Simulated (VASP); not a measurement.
Set up this calculation in VASP 6.6.1, as the native input.

```
Task                   : single point
Functional             : LDA
Potentials or basis    : VASP PAW LDA potentials, release 64 (Ir)
Cutoff                 : 500 eV
k mesh                 : 8 × 8 × 8
Occupations            : gaussian, width 0.1 eV
Spin                   : no spin polarisation
Dipole correction      : no
Further INCAR settings : ALGO = Normal; EDIFF = 1e-06; NBANDS = 10
```

The structure of Ir lies in POSCAR:

```
Ir
1.0
    0.0000000000      1.9269646700      1.9269646700
    1.9269646700      0.0000000000      1.9269646700
    1.9269646700      1.9269646700      0.0000000000
Ir
1
Direct
    0.0000000000      0.0000000000      0.0000000000
```

One way to write it, as run:

INCAR

```
SYSTEM = Ir
  PREC = Accurate
  ENCUT = 500
  EDIFF = 1E-6
  ISMEAR = 0
  SIGMA = 0.1
  LREAL = .FALSE.
  LASPH = .TRUE.
  NELM = 120
  ALGO = Normal
  ISIF = 2
  LWAVE = .FALSE.
  LCHARG = .TRUE.
  GGA = CA
  LELF = .TRUE.
  LVHAR = .TRUE.
  NBANDS = 10
  GGA_COMPAT = .FALSE.
```

KPOINTS

```
Automatic mesh
0
G
  8 8 8
  0 0 0
```

Potentials or basis: VASP PAW LDA potentials, release 64 (Ir).

The run is started by

```console
$ cat potpaw_LDA.64/Ir/POTCAR > POTCAR
$ mpirun -np 1 vasp_std > vasp.out
```

Results of the run:

```
Pressure               : -8.9 GPa
Band gap on the k mesh : zero (an odd number of electrons rules out a gap without spin polarisation)
```

Caveat: the cell stands under tension; spin-orbit coupling is left out, which moves the levels of the heavy elements.

Wall time 7.3 s on 1 thread of Intel Xeon 8259CL, with other jobs on the host, peak memory 0.12 GiB.
